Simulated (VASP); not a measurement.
A run of VASP 6.6.1:

The input INCAR:

```
SYSTEM = P
  PREC = Accurate
  ENCUT = 500
  EDIFF = 1E-7
  ISMEAR = 0
  SIGMA = 0.1
  LREAL = .False.
  LASPH = .True.
  NELM = 120
  ALGO = Normal
  ISIF = 3
  LWAVE = .False.
  LCHARG = .False.
  IBRION = 2
  NSW = 70
  EDIFFG = -0.004
  PSTRESS = 480.0
  GGA_COMPAT = .False.
  NELMIN = 4
```

File KPOINTS:

```
Automatic mesh
0
Gamma
  20 20 20
  0 0 0
```

The input POSCAR:

```
P
1.0
    2.2334152283      0.0000000000      0.0000000000
    0.0000000000      2.2334152283      0.0000000000
    0.0000000000      0.0000000000      2.2334152283
P
1
Direct
    0.0000000000      0.0000000000      0.0000000000
```

Potentials or basis: VASP PAW LDA potentials, release 64 (P).

The run is started by

```sh
$ cat potpaw_LDA.64/P/POTCAR > POTCAR
$ mpirun -np 1 vasp_std > vasp.out
```

Hardware: 1 thread of Intel Xeon 8481C (shared host).

Question: Estimate the wall time of this run.

Answer: Wall time 12 s on 1 thread of Intel Xeon 8481C, on a shared host, peak memory 0.12 GiB. Counts: scf iterations 20, k points 286, ion steps 3.
